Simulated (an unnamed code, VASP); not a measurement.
NbP in VASP and in the unnamed code

File INCAR:

```
SYSTEM = NbP
  PREC = Accurate
  ENCUT = 600
  EDIFF = 1E-7
  ISMEAR = -1
  SIGMA = 0.05
  LREAL = .FALSE.
  LASPH = .TRUE.
  NELM = 150
  ALGO = Normal
  ISIF = 3
  LWAVE = .FALSE.
  LCHARG = .FALSE.
  LMAXMIX = 4
  LDAU = .TRUE.
  LDAUTYPE = 2
  LDAUL = 2 -1
  LDAUU = 6 0
  LDAUJ = 0 0
  LDAUPRINT = 1
  GGA = PS
  IBRION = 2
  NSW = 60
  EDIFFG = -0.01
```

File KPOINTS:

```
Automatic mesh
0
G
  11 11 11
  0 0 0
```

File POSCAR:

```
NbP
1.0
   -1.6749232544      1.6749232544      5.7401081759
    1.6749232544     -1.6749232544      5.7401081759
    1.6749232544      1.6749232544     -5.7401081759
Nb P
2 2
Direct
    0.2498808000      0.7498808000      0.5000000000
    0.4998808000      0.4998808000      0.0000000000
    0.8327477700      0.3327477700      0.5000000000
    0.0827477700      0.0827477700      0.0000000000
```

Contents of input.yaml:

```yaml
crystal:
  lattice:
    - [-1.6749232544, 1.6749232544, 5.7401081759]
    - [1.6749232544, -1.6749232544, 5.7401081759]
    - [1.6749232544, 1.6749232544, -5.7401081759]
  atoms:
    - { symbol: Nb, position: [0.2498808, 0.7498808, 0.5] }
    - { symbol: Nb, position: [0.4998808, 0.4998808, 0.0] }
    - { symbol: P, position: [0.83274777, 0.33274777, 0.5] }
    - { symbol: P, position: [0.08274777, 0.08274777, 0.0] }
hamiltonian:
  xc: pbesol
  pseudopotentials: { kind: paw }
  hubbard: { sites: [{ species: Nb, l: d, u_eff: 6.0 }] }
kpoints:
  mp_grid: { grid: [11, 11, 11] }
scf:
  occupations: { method: fermi_dirac, width: 0.05 }
output:
  forces: true
  stress: true
  eigenvalues: true
relax:
  f_tol: 0.01
  max_steps: 40
  cell: { stress_tol: 0.05 }
```

Alike in both runs: task relaxation of cell and atoms; functional PBEsol; k mesh 11 × 11 × 11; occupations fermi-dirac, width 0.05 eV; no spin polarisation; Hubbard terms Nb d U = 6.0 eV.

|  | VASP | unnamed code |
| --- | --- | --- |
| version | VASP 6.6.1 | unnamed code |
| potentials or method | VASP PAW PBE potentials, release 64 (Nb_sv, P) | unnamed-code PAW |
| plane-wave cutoff (eV) | 600 | 420 |
| valence electrons in the cell | 36 | 36 |

|  | VASP | unnamed code | unnamed code less VASP |
| --- | --- | --- | --- |
| gap on the k mesh at the Fermi level, each at its own relaxed structure (eV) | none | none | - |
| relaxed volume (Å³/atom) | 16.30 | 15.87 | -0.434 |
| relaxed length of the cell vector where the two differ most in proportion (Å) | 6.228 | 6.212 | -0.0153 |

VASP's potentials were made for PBE, not for PBEsol. The programs project onto different local orbitals, so the same U acts differently, and such runs can settle in different states. A gap of «none» marks a metal or a gap that the smearing closes.

Noted on the unnamed code's run: the plane-wave basis is chosen anew once the cell has moved, so the energies of steps on either side of that aren't comparable.

Time and hardware:

|  | VASP | unnamed code |
| --- | --- | --- |
| wall time | not given | 75 s |
| run on | 1 core | 2 threads |
| processor | virtual AMD Turin | Arm Neoverse V2 |
| launch command | `mpirun -np 1 vasp_std > vasp.out` | `dft run input.yaml --threads 2 --pin off --max-ram 5632MiB --backend cpu --events-out ev --progress --plain --runs-dir out` |

Each run was timed once on a shared host, so it is rough. The unnamed code's time covers its whole relaxation, of 6 steps. The unnamed code was a development build. These times show the scale of the cost.
